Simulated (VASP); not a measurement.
**CsCl: single point with LDA**

The system is CsCl.

```
Cs Cl
1.0
     0.00000    3.49826    3.49826
     3.49826    0.00000    3.49826
     3.49826    3.49826    0.00000
Cs Cl
1 1
Direct
  0.00000 0.00000 0.00000
  0.50000 0.50000 0.50000
```

```json
{
 "Program": "VASP 6.6.1",
 "Task": "single point",
 "Functional": "LDA",
 "Potentials or basis": "VASP PAW LDA potentials, release 64 (Cs_sv, Cl)",
 "Cutoff": "500 eV",
 "k mesh": "6 × 6 × 6",
 "Occupations": "fermi-dirac, width 0.02 eV",
 "Spin": "no spin polarisation",
 "Dipole correction": "no",
 "Further INCAR settings": "ALGO = Normal; EDIFF = 1e-06; NBANDS = 15"
}
```

```json
{
  "Pressure": "-1.6 GPa",
  "Band gap on the k mesh": "4.50 eV (least direct gap 4.52 eV)"
}
```

Levels at points of the mesh, in eV from the valence-band top:
```tsv
k point	band 4	band 5	band 6	band 7	band 8	band 9	band 10	band 11	band 12	band 13
(0.00, 0.00, 0.00)	-5.60	-5.60	-0.02	-0.02	-0.02	4.50	6.79	6.79	6.79	7.76
(0.50, 0.00, 0.00)	-5.62	-5.62	-0.71	-0.39	-0.39	6.66	7.42	8.54	8.54	10.47
(0.50, 0.50, 0.00)	-5.78	-5.78	-0.01	0.00	0.00	5.19	7.07	8.78	8.82	9.56
```

It took 16 s on 1 thread of Intel(R) Xeon(R) Platinum 8259CL CPU @ 2.50GHz (Skylake/Cascade Lake) (shared host), peak memory 0.17 GiB.

Caveat: spin-orbit coupling is left out, which moves the levels of the heavy elements. A k mesh can miss the band edges.
